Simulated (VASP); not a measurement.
## LiCaF3: single point with PBE

LiCaF3:

```
CELL_PARAMETERS angstrom
3.76124 0.00000 0.00000
0.00000 3.76124 0.00000
0.00000 0.00000 3.76124
ATOMIC_POSITIONS crystal
Li 0.50000 0.50000 0.50000
Ca 0.00000 0.00000 0.00000
F 0.00000 0.50000 0.50000
F 0.50000 0.50000 0.00000
F 0.50000 0.00000 0.50000
```

* Program: VASP 6.6.1
* Task: single point
* Functional: PBE
* Potentials or basis: VASP PAW PBE potentials, release 64 (Li_sv, Ca_sv, F)
* Cutoff: 750 eV
* k mesh: 6 × 6 × 6
* Occupations: gaussian, width 0.01 eV
* Spin: no spin polarisation

- Pressure: -0.2 GPa
- Band gap on the k mesh: 6.49 eV (least direct gap 6.60 eV)

Levels at points of the mesh, in eV from the valence-band top:
| k point | band 14 | band 15 | band 16 | band 17 | band 18 | band 19 | band 20 | band 21 |
| --- | --- | --- | --- | --- | --- | --- | --- | --- |
| (0.00, 0.00, 0.00) | -0.81 | -0.11 | -0.11 | -0.11 | 6.49 | 6.49 | 6.85 | 8.08 |
| (0.50, 0.00, 0.00) | -1.18 | -1.18 | -0.42 | -0.42 | 7.54 | 7.65 | 8.22 | 8.82 |
| (0.50, 0.50, 0.00) | -1.39 | -1.39 | -0.14 | -0.06 | 7.90 | 8.06 | 8.78 | 8.78 |
| (0.50, 0.50, 0.50) | -0.13 | 0.00 | 0.00 | 0.00 | 7.47 | 7.47 | 7.47 | 8.86 |

Run time: 70 s on 1 thread of Intel Xeon 8481C, with other jobs on the host, peak memory 0.22 GiB.

A k mesh can miss the band edges.
